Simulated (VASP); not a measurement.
## Br: single point with r2SCAN

Br:

```
Br
1.0
    -3.30557    0.00000    2.22023
     0.00000   -8.64304    0.00000
     3.30557    0.00000    2.22023
Br
4
Direct
  0.13500 0.89000 0.13500
  0.63500 0.61000 0.63500
  0.86500 0.11000 0.86500
  0.36500 0.39000 0.36500
```

* Program: VASP 6.6.1
* Task: single point
* Functional: r2SCAN
* Potentials or basis: VASP PAW PBE potentials, release 64 (Br)
* Cutoff: 550 eV
* k mesh: 7 × 3 × 7
* Occupations: fermi-dirac, width 0.1 eV
* Spin: no spin polarisation

The pressure is 2.7 GPa and the largest force is 1.236 eV/Å. The band gap on the k mesh is 2.30 eV.

Forces in eV/Å, atoms in the order of the input:
```
Br   0.000  1.060  0.636
Br   0.000 -1.060  0.636
Br   0.000 -1.060 -0.636
Br   0.000  1.060 -0.636
```

Stress tensor (GPa, compression positive):
```
0.74 0.00 0.00
0.00 5.18 0.00
0.00 0.00 2.17
```

Levels at points of the mesh, in eV from the valence-band top:
```csv
k point,band 10,band 11,band 12,band 13,band 14,band 15,band 16,band 17,band 18,band 19
"(0.00, 0.00, 0.00)",-1.79,-1.00,-0.41,-0.02,0.00,2.30,3.20,6.74,7.15,7.79
```

It took 4.9 min on 1 thread of Intel(R) Xeon(R) Processor (Emerald Rapids), with other jobs on the host, peak memory 0.28 GiB.

Caveat: the PAW data sets were made with another functional, which shifts forces and pressure a little. r2SCAN opens gaps a little over a GGA but as a rule still falls short of measured ones.
